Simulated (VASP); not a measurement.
**Si30As (a cell with a defect): single point with PBE**

The system is Si30As (a cell with a defect).

```xyz
31
Lattice="-5.4697 5.4697 5.4697 5.4697 -5.4697 5.4697 5.4697 5.4697 -5.4697" Properties=species:S:1:pos:R:3 pbc="T T T"
Si    1.3794    1.3243   -1.3775
Si    1.1106   -1.4984    1.2153
Si    6.9369    1.5331   -1.4116
Si    6.9114   -1.2827    1.2479
Si   -1.2537    1.4081    1.4660
Si    4.0055    3.9883   -1.1817
Si    4.2372   -1.4094    4.1913
Si    1.3623    6.7713   -1.4727
Si    1.7422    4.2330    1.8116
Si    1.5714    0.9372    3.8486
Si    1.3029   -1.3784    6.9574
Si   -1.4132    6.8630    1.2560
Si   -1.2660    4.2527    4.1359
Si   -1.2039    1.5868    6.6064
Si    3.6923    4.2483    3.6766
Si    2.6769    2.7720   -2.7361
Si    2.5705   -0.1078    0.0647
Si    2.7919   -2.6007    2.6048
Si    8.2699    0.1390   -0.0644
Si    0.3563    2.7454    0.2610
Si   -0.1520   -0.2460    2.7799
Si    5.5185    2.6490    0.1040
Si    5.4136   -0.0510    2.6748
Si   -2.6949    2.8292    2.8414
Si    2.7481    5.5430    0.0846
Si    2.7393   -0.1845    5.5578
Si   -0.2860    8.1697   -0.4206
Si    0.0822    5.6337    2.7401
Si    0.3667    2.7982    5.1009
Si   -0.0916    0.1171    8.1181
As    3.2570    1.1649    2.0652
```

- Program: VASP 6.6.1
- Task: single point
- Functional: PBE
- Potentials or basis: VASP PAW PBE potentials, release 64 (Si, As)
- Cutoff: 400 eV
- k mesh: 1 × 1 × 1
- Occupations: fermi-dirac, width 0.01 eV
- Spin: no spin polarisation

| Property | Result |
| --- | --- |
| Largest force | 0.215 eV/Å |

Forces on the atoms (eV/Å):
```
Si   0.035 -0.007  0.018
Si   0.015  0.019  0.009
Si  -0.038  0.004 -0.007
Si  -0.044  0.004 -0.006
Si  -0.020  0.007 -0.021
Si  -0.006  0.071 -0.057
Si   0.014 -0.092  0.111
Si  -0.022 -0.005  0.016
Si   0.028  0.040  0.015
Si   0.048 -0.039 -0.015
Si  -0.047  0.026  0.013
Si  -0.012  0.024 -0.015
Si  -0.002 -0.045 -0.063
Si   0.002  0.033 -0.002
Si  -0.031  0.014 -0.006
Si  -0.019  0.030 -0.007
Si   0.045 -0.046 -0.043
Si   0.004  0.004  0.032
Si  -0.045  0.000 -0.010
Si   0.036 -0.021  0.030
Si  -0.002  0.030 -0.022
Si  -0.033  0.113 -0.103
Si  -0.025 -0.136  0.165
Si  -0.041 -0.005 -0.024
Si   0.013  0.028 -0.009
Si  -0.002 -0.027  0.033
Si   0.002  0.025 -0.012
Si  -0.016  0.005 -0.012
Si   0.023  0.001 -0.047
Si  -0.013  0.032  0.028
As   0.153 -0.086  0.013
```

Levels at points of the mesh, in eV from the Fermi level:
| k point | band 59 | band 60 | band 61 | band 62 | band 63 | band 64 | band 65 | band 66 | band 67 | band 68 |
| --- | --- | --- | --- | --- | --- | --- | --- | --- | --- | --- |
| (0.00, 0.00, 0.00) | -1.30 | -1.05 | -0.96 | -0.46 | -0.18 | 0.18 | 0.23 | 0.40 | 0.53 | 0.66 |

Run time: 72 s on 1 thread of Intel Xeon 8481C, with other jobs on the host, peak memory 0.51 GiB.

Caveat: the k points lie up to 0.81 Å⁻¹ apart, too coarse for converged energies, forces and pressures; the cell carries a net charge on a neutralising background, which shifts energy and pressure; the cell is charged against a uniform background, so pressure and absolute levels hang on convention.
